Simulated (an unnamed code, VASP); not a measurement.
# BN: VASP beside the unnamed code

The input INCAR:

```
  ALGO = Normal
  DIPOL = 0.5 0.5 0.500
  EDIFF = 1E-6
  ENCUT = 520
  GGA = PE
  GGA_COMPAT = False
  IDIPOL = 3
  ISIF = 2
  ISMEAR = 0
  IVDW = 12
  LASPH = True
  LCHARG = False
  LDIPOL = True
  LREAL = False
  LWAVE = False
  NBANDS = 11
  NELM = 120
  NELMDL = -8
  PREC = Accurate
  SIGMA = 0.02
```

Contents of KPOINTS:

```
k-points
0
Gamma
  12 12 1
```

Contents of POSCAR:

```
BN
1.0
    2.5140000000      0.0000000000      0.0000000000
   -1.2570000000      2.1771878651      0.0000000000
    0.0000000000      0.0000000000     28.0000000000
B N
1 1
Direct
    0.3333333333      0.6666666667      0.5025535714
    0.6666666667      0.3333333333      0.4974464286
```

Input for the unnamed code:

```yaml
crystal:
  lattice:
    - [2.514, 0.0, 0.0]
    - [-1.257, 2.1771878651, 0.0]
    - [0.0, 0.0, 28.0]
  atoms:
    - { symbol: B, position: [0.3333333333, 0.6666666667, 0.5025535714] }
    - { symbol: "N", position: [0.6666666667, 0.3333333333, 0.4974464286] }
  periodic: [true, true, false]
basis:
  ecutwfc: 420
kpoints:
  mp_grid: { grid: [12, 12, 1] }
hamiltonian:
  xc: pbe
  pseudopotentials: { kind: paw, paw: { folder: soft_1 } }
  dispersion: d3bj
scf:
  occupations: { method: gaussian, width: 0.02 }
output:
  forces: true
  stress: true
  eigenvalues: true
```

Alike in both runs: task single point; functional PBE; dispersion D3(BJ); k mesh 12 × 12 × 1; occupations gaussian, width 0.02 eV; no spin polarisation.

|  | VASP | unnamed code |
| --- | --- | --- |
| version | VASP 6.6.1 | unnamed code |
| potentials or method | VASP PAW PBE potentials, release 64 (B, N), cutoff 520 eV | scalar-relativistic, plane waves, PAW |
| valence electrons in the cell | 8 | 8 |

The unnamed code gave:

| Quantity | Value |
| --- | --- |
| gap on the k mesh at the Fermi level (eV) | 4.32 |
| least direct gap on the mesh (eV) | 4.53 |
| rms of the force components (eV/Å) | 1.194 |

Question: Which values does VASP return?

Answer: gap on the k mesh at the Fermi level (eV): 4.31; least direct gap on the mesh (eV): 4.53; rms of the force components (eV/Å): 1.195.

Atom by atom the forces differ by 0.001 eV/Å (rms over components).

Run times:

- unnamed code: 4.2 s of wall time on 1 thread of an Arm Neoverse V2, started by `dft run input.yaml --threads 1 --pin off --max-ram 3072MiB --backend cpu --events-out ev --progress --plain --runs-dir out`.

Each run was timed once on a shared host, so it is rough. A run may also have computed things that aren't shown. The unnamed code was a development build. These times show the scale of the cost.
